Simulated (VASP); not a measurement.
# CsNdBr4 (P4/mmm) in VASP: relaxation of cell and atoms with PBE

Aim: the relaxation of cell and atoms of CsNdBr4 with PBE.

Everything below comes from runs of VASP 6.6.1. Logs are shortened: lines on timing, memory, paths and dates and some standing lists are left out, and cuts for length are marked.

## (1) The cell of the first run

It takes space group P4/mmm (No. 123, tetragonal). The conventional cell has a = 5.657 Å, b = 5.657 Å, c = 10.485 Å, α = 90.00°, β = 90.00°, γ = 90.00°. Within 3.7 Å of Cs (site symmetry 4/mmm) lie 6 Br at 2.83 to 3.56 Å. Within 5.7 Å of Nd (site symmetry 4/mmm) lie 8 Br at 4.34 Å and 4 Nd at 5.66 Å. Br (site symmetry 4mm) has 5 Br at 3.36 to 4.55 Å and 1 Cs at 3.56 Å and 4 Nd at 4.34 Å within 4.6 Å. Within 3.7 Å of Br (site symmetry mmm) lie 2 Cs at 2.83 Å.

The cell was generated, and may not be a known phase.

## (2) Relaxation of cell and atoms, PBE

INCAR reads:

```
PREC     = Accurate       # precision mode
ENCUT    = 500            # plane-wave cutoff, eV
EDIFF    = 1E-7           # SCF threshold, eV
ISMEAR   = 0              # smearing method
SIGMA    = 0.1            # smearing width, eV
LREAL    = F              # projectors in reciprocal space
LASPH    = T              # aspherical terms in the spheres
NELM     = 200            # most SCF steps
ALGO     = Normal         # electronic algorithm
ISIF     = 3              # what is computed and relaxed
LWAVE    = F              # write WAVECAR
LCHARG   = F              # write CHGCAR
GGA      = PE             # functional
IBRION   = 2              # ionic algorithm
NSW      = 100            # ionic steps
EDIFFG   = -0.01          # ionic threshold
GGA_COMPAT= F            
NELMIN   = 4            
LMAXMIX  = 6              # l up to which the mixer works
```

KPOINTS reads:

```
Automatic mesh
0
Gamma
  8 8 4
```

POSCAR reads:

```
CsNdBr4
1.0
    5.6566187912      0.0000000000      0.0000000000
    0.0000000000      5.6566187912      0.0000000000
    0.0000000000      0.0000000000     10.4853049068
Cs Nd Br
1 1 4
Direct
    0.0000000000      0.0000000000      0.0000000000
    0.5000000000      0.5000000000      0.5000000000
    0.0000000000      0.0000000000      0.6604344620
    0.0000000000      0.0000000000      0.3395655380
    0.5000000000      0.0000000000      0.0000000000
    0.0000000000      0.5000000000      0.0000000000
```

Potentials or basis: VASP PAW PBE potentials, release 64 (Cs_sv, Nd_3, Br), 4f in core.

Command:

```bash
$ cat potpaw_PBE.64/Cs_sv/POTCAR potpaw_PBE.64/Nd_3/POTCAR potpaw_PBE.64/Br/POTCAR > POTCAR
$ mpirun -np 1 vasp_std > vasp.out
```

OUTCAR:

```text
PREC = Accurate
   ENCUT = 500
   EDIFF = 1E-7
   ISMEAR = 0
   LREAL = F
   LASPH = T
   NELM = 200
   ISIF = 3
   GGA = PE
   IBRION = 2
   NSW = 100
   EDIFFG = -0.01
   NELMIN = 4

 ion  position               nearest neighbor table
   1  0.000  0.000  0.000-   5 2.83   6 2.83   6 2.83   5 2.83
   2  0.500  0.500  0.500-
   3  0.000  0.000  0.660-
   4  0.000  0.000  0.340-
   5  0.500  0.000  0.000-   1 2.83   1 2.83
   6  0.000  0.500  0.000-   1 2.83   1 2.83

  LATTYP: Found a simple tetragonal cell.
 ALAT       =     5.6566187912
 C/A-ratio  =     1.8536347054

  Lattice vectors:

 A1 = (   5.6566187912,   0.0000000000,   0.0000000000)
 A2 = (   0.0000000000,   5.6566187912,   0.0000000000)
 A3 = (   0.0000000000,   0.0000000000,  10.4853049068)

Analysis of symmetry for initial positions (statically):
=====================================================================
 Subroutine PRICEL returns:
 Original cell was already a primitive cell.

 Routine SETGRP: Setting up the symmetry group for a
 simple tetragonal supercell.

 Subroutine GETGRP returns: Found 16 space group operations
 (whereof 16 operations were pure point group operations)
 out of a pool of 16 trial point group operations.

The static configuration has the point symmetry D_4h.

Analysis of symmetry for dynamics (positions and initial velocities):
=====================================================================
 Subroutine PRICEL returns:
 Original cell was already a primitive cell.

 Routine SETGRP: Setting up the symmetry group for a
 simple tetragonal supercell.

 Subroutine GETGRP returns: Found 16 space group operations
 (whereof 16 operations were pure point group operations)
 out of a pool of 16 trial point group operations.

The dynamic configuration has the point symmetry D_4h.

 Subroutine INISYM returns: Found 16 space group operations
 (whereof 16 operations are pure point group operations),
 and found     1 'primitive' translations

----------------------------------------------------------------------------------------

                                     Primitive cell

  volume of cell :     335.5018

  direct lattice vectors                    reciprocal lattice vectors
     5.656618791  0.000000000  0.000000000     0.176784054  0.000000000  0.000000000
     0.000000000  5.656618791  0.000000000     0.000000000  0.176784054  0.000000000
     0.000000000  0.000000000 10.485304907     0.000000000  0.000000000  0.095371571

  length of vectors
     5.656618791  5.656618791 10.485304907     0.176784054  0.176784054  0.095371571

  position of ions in fractional coordinates (direct lattice)
     0.000000000  0.000000000  0.000000000
     0.500000000  0.500000000  0.500000000
     0.000000000  0.000000000  0.660434462
     0.000000000  0.000000000  0.339565538
     0.500000000  0.000000000  0.000000000
     0.000000000  0.500000000  0.000000000

  ion indices of the primitive-cell ions
   primitive index   ion index
                 1           1
                 2           2
                 3           3
                 4           4
                 5           5
                 6           6

----------------------------------------------------------------------------------------

 KPOINTS: Automatic mesh

Automatic generation of k-mesh.
 Grid dimensions read from file:
 generate k-points for:    8    8    4

 Generating k-lattice:

  Cartesian coordinates                     Fractional coordinates (reciprocal lattice)
     0.022098007  0.000000000  0.000000000     0.125000000  0.000000000  0.000000000
     0.000000000  0.022098007  0.000000000     0.000000000  0.125000000  0.000000000
     0.000000000  0.000000000  0.023842893     0.000000000  0.000000000  0.250000000

  Length of vectors
     0.022098007  0.022098007  0.023842893

  Shift w.r.t. Gamma in fractional coordinates (k-lattice)
     0.000000000  0.000000000  0.000000000

 Subroutine IBZKPT returns following result:
 ===========================================

 Found     45 irreducible k-points:

 Following reciprocal coordinates:
            Coordinates               Weight
  0.000000  0.000000  0.000000      1.000000
  0.125000  0.000000  0.000000      4.000000
  0.250000  0.000000  0.000000      4.000000
  0.375000  0.000000  0.000000      4.000000
  0.500000  0.000000  0.000000      2.000000
  0.125000  0.125000  0.000000      4.000000
[... 16 lines left out ...]
  0.375000  0.125000  0.250000     16.000000
  0.500000  0.125000  0.250000      8.000000
 [... further k-points ...]
   k-points           NKPTS =     45   k-points in BZ     NKDIM =     45   number of bands    NBANDS=     28
   number of dos      NEDOS =    301   number of ions     NIONS =      6
   total plane-waves  NPLWV = 141120
   dimension x,y,z NGX =    42 NGY =   42 NGZ =   80
   dimension x,y,z NGXF=    84 NGYF=   84 NGZF=  160
   ions per type =               1   1   4
   NGX,Y,Z   is equivalent  to a cutoff of  12.34, 12.34, 12.68 a.u.
   NGXF,Y,Z  is equivalent  to a cutoff of  24.69, 24.69, 25.37 a.u.
 SYSTEM =  unknown system
   PREC   = accura    normal or accurate (medium, high low for compatibility)
   ISTART =      0    job   : 0-new  1-cont  2-samecut
   ICHARG =      2    charge: 1-file 2-atom 10-const
   ISPIN  =      1    spin polarized calculation?
   LNONCOLLINEAR =      F non collinear calculations
   LSORBIT =      F    spin-orbit coupling
   LASPH  =      T    aspherical Exc in radial PAW
   ENCUT  =  500.0 eV  36.75 Ry    6.06 a.u.  10.31 10.31 19.12*2*pi/ulx,y,z
   NELM   =    200;   NELMIN=  4; NELMDL= -5     # of ELM steps
   EDIFF  = 0.1E-06   stopping-criterion for ELM
   LREAL  =      F    real-space projection
   EDIFFG = -.1E-01   stopping-criterion for IOM
   NSW    =    100    number of steps for IOM
   IBRION =      2    ionic relax: 0-MD 1-quasi-New 2-CG
   NFREE  =      1    steps in history (QN), initial steepest desc. (CG)
   ISIF   =      3    stress and relaxation
   ISYM   =      2    0-nonsym 1-usesym 2-fastsym
   POTIM  = 0.5000    time-step for ionic-motion
   TEBEG  =    0.0;   TEEND  =   0.0 temperature during run
   PSTRESS=    0.0 pullay stress
   NELECT =      48.0000    total number of electrons
   NUPDOWN=      -1.0000    fix difference up-down
   EMIN   =  10.00;   EMAX   =-10.00  energy-range for DOS
   EFERMI =   0.00;   METHOD = LEGACY
   ISMEAR =     0;   SIGMA  =   0.10  broadening in eV -4-tet -1-fermi 0-gaus
   EFERMI_NEDOS =   21; number of points for ismear=-14 and -15
   IALGO  =     38    algorithm
   IMIX   =      4    mixing-type and parameters
     AMIX     =   0.40;   BMIX     =  1.00
     AMIX_MAG =   1.60;   BMIX_MAG =  1.00
  volume/ion in A,a.u.               =      55.92       377.35
  Fermi-wavevector in a.u.,A,eV,Ry     =   0.856230  1.618039  9.974829  0.733129
  Thomas-Fermi vector in A             =   1.973100
   LORBIT       =      0    0 simple, 1 ext, 2 COOP (PROOUT), +10 PAW based schemes
   GGA     = PE    functional components
   LHFCALC =     F    Hartree Fock is set to
   AEXX    =    0.0000 exact exchange contribution
   IVDW    =     0    specifies the selected vdW correction
   LEPSILON=     F    determine dielectric tensor
   LRPA    =     F    only Hartree local field effects (RPA)
 conjugate gradient relaxation of ions
 non-spin polarized calculation
 Gauss-broadening in eV      SIGMA  =   0.10
  energy-cutoff  :      500.00
  volume of cell :      335.50
 maximum number of plane-waves:      8590
 NGX is ok and might be reduce to    42
   NGX = 21   NGY = 21   NGZ = 39

--------------------------------------- Ionic step        1  -------------------------------------------

 number of electron      47.9999993 magnetization

 Free energy of the ion-electron system (eV)
  ---------------------------------------------------
  ext. energy  EPLUGINS =         0.00000000
  ---------------------------------------------------
  free energy    TOTEN  =       -12.25804201 eV

  energy without entropy =      -12.17851210  energy(sigma->0) =      -12.21827705

------------------------ aborting loop because EDIFF is reached ----------------------------------------

  FORCE on cell =-STRESS in cart. coord.  units (eV):
  Direction    XX          YY          ZZ          XY          YZ          ZX
  --------------------------------------------------------------------------------------
  -------------------------------------------------------------------------------------
  Total        1.7168005      1.7168005      0.7065309      0.0000000     -0.0000000      0.0000000
  in kB        8.1985214      8.1985214      3.3740138      0.0000000     -0.0000000      0.0000000
  external PRESSURE =       6.5903522 kB  Pullay stress =       0.0000000 kB
[... 101 lines left out ...]
  FREE ENERGIE OF THE ION-ELECTRON SYSTEM (eV)
  ---------------------------------------------------
  free  energy   TOTEN  =       -12.2984415676 eV

  energy  without entropy=      -12.2161512942  energy(sigma->0) =      -12.25729643

[... ionic steps 4 to 8 ...]

--------------------------------------- Ionic step        9  -------------------------------------------

 number of electron      48.0000011 magnetization

------------------------ aborting loop because EDIFF is reached ----------------------------------------

  FORCE on cell =-STRESS in cart. coord.  units (eV):
  Direction    XX          YY          ZZ          XY          YZ          ZX
  --------------------------------------------------------------------------------------
  -------------------------------------------------------------------------------------
  Total       -0.0002196     -0.0002196     -0.0100761      0.0000000     -0.0000000     -0.0000000
  in kB       -0.0009873     -0.0009873     -0.0452994      0.0000000     -0.0000000     -0.0000000
  external PRESSURE =      -0.0157580 kB  Pullay stress =       0.0000000 kB
[... 65 lines left out ...]
  energy  without entropy=      -12.2174807651  energy(sigma->0) =      -12.25868530

--------------------------------------- Ionic step       11  -------------------------------------------

 number of electron      48.0000013 magnetization

 Free energy of the ion-electron system (eV)
  ---------------------------------------------------
  ext. energy  EPLUGINS =         0.00000000
  ---------------------------------------------------
  free energy    TOTEN  =       -12.30003257 eV

  energy without entropy =      -12.21758826  energy(sigma->0) =      -12.25881042

 E-fermi :  -1.1435     XC(G=0):  -6.1040

 val. band max:       -1.1437603874   @ k =   0.1250   0.1250   0.0000
 cond. band min:      -1.1406362088   @ k =   0.1250   0.1250   0.2500
 fundamental gap:      0.0031241786
 Fermi energy:        -1.1435109273

 k-point     1 :       0.0000    0.0000    0.0000
  band No.  band energies     occupation
      1     -42.4286      2.00000
      2     -23.4620      2.00000
      3     -23.3216      2.00000
      4     -23.3216      2.00000
      5     -21.1555      2.00000
      6     -14.7701      2.00000
[... 733 lines left out ...]
     27      -0.9322      0.00280
     28      -0.9017      0.00063

 [... further k-points ...]

------------------------ aborting loop because EDIFF is reached ----------------------------------------

  FORCE on cell =-STRESS in cart. coord.  units (eV):
  Direction    XX          YY          ZZ          XY          YZ          ZX
  --------------------------------------------------------------------------------------
  -------------------------------------------------------------------------------------
  Total        0.0020930      0.0020930      0.0090456      0.0000000      0.0000000     -0.0000000
  in kB        0.0094015      0.0094015      0.0406312      0.0000000      0.0000000     -0.0000000
  external PRESSURE =       0.0198114 kB  Pullay stress =       0.0000000 kB
[... 21 lines left out ...]
  FREE ENERGIE OF THE ION-ELECTRON SYSTEM (eV)
  ---------------------------------------------------
  free  energy   TOTEN  =       -12.3000325706 eV

  energy  without entropy=      -12.2175882613  energy(sigma->0) =      -12.25881042

 reached required accuracy - stopping structural energy minimisation
```

Run time: 71 min. Hardware: 1 thread of Intel Xeon Platinum 8559C (Emerald Rapids), shared host; peak memory 0.73 GiB.

What came out:

| Quantity | Value |
| --- | --- |
| Free energy | -12.3000 eV |
| Relaxed volume | 59.45 Å³/atom |
| Relaxed cell | a = 5.778 Å, b = 5.778 Å, c = 10.685 Å, α = 90.00°, β = 90.00°, γ = 90.00° |
| Space group after relaxing (to 0.1 Å) | P4/mmm (No. 123) |
| Energy gained by relaxing | 7.0 meV/atom |
| Ionic steps | 11 |
| Pressure after relaxing | 0.0 GPa |
| Band gap on the k mesh | zero (bands 24 and 25 overlap by 0.02 eV) |

Step by step:
| step | energy change (eV) | largest force (eV/Å) | pressure (GPa) | volume (Å³) |
| --- | --- | --- | --- | --- |
| 1 | 0.0000 | 0.0067 | 0.66 | 335.50 |
| 2 | -0.0346 | 0.0089 | 0.25 | 346.79 |
| 3 | -0.0404 | 0.0097 | 0.02 | 355.07 |
| 4 | -0.0405 | 0.0098 | 0.01 | 354.64 |
| 5 | -0.0392 | 0.0092 | 0.13 | 350.70 |
| 6 | -0.0405 | 0.0098 | 0.02 | 354.16 |
| 7 | -0.0411 | 0.0172 | 0.02 | 354.85 |
| 8 | -0.0417 | 0.0316 | 0.00 | 356.16 |
| 9 | -0.0417 | 0.0340 | 0.00 | 356.38 |
| 10 | -0.0418 | 0.0233 | 0.00 | 356.48 |
| 11 | -0.0420 | 0.0020 | 0.00 | 356.69 |

Final structure:
```yaml
crystal:
  lattice:
    - [5.77779, 0.00000, 0.00000]
    - [0.00000, 5.77779, 0.00000]
    - [0.00000, 0.00000, 10.68480]
  atoms:
    - { symbol: Cs, position: [0.00000, 0.00000, 0.00000] }
    - { symbol: Nd, position: [0.50000, 0.50000, 0.50000] }
    - { symbol: Br, position: [0.00000, 0.00000, 0.65944] }
    - { symbol: Br, position: [0.00000, 0.00000, 0.34056] }
    - { symbol: Br, position: [0.50000, 0.00000, 0.00000] }
    - { symbol: Br, position: [0.00000, 0.50000, 0.00000] }
```

Caveat: spin-orbit coupling is left out, which moves the levels of the heavy elements; the 4f electrons are frozen in the core, so they carry no moment and show no levels; the run has no spin polarisation. Spin polarisation is off, so any magnetic state and its effect on volume and gap are missing.
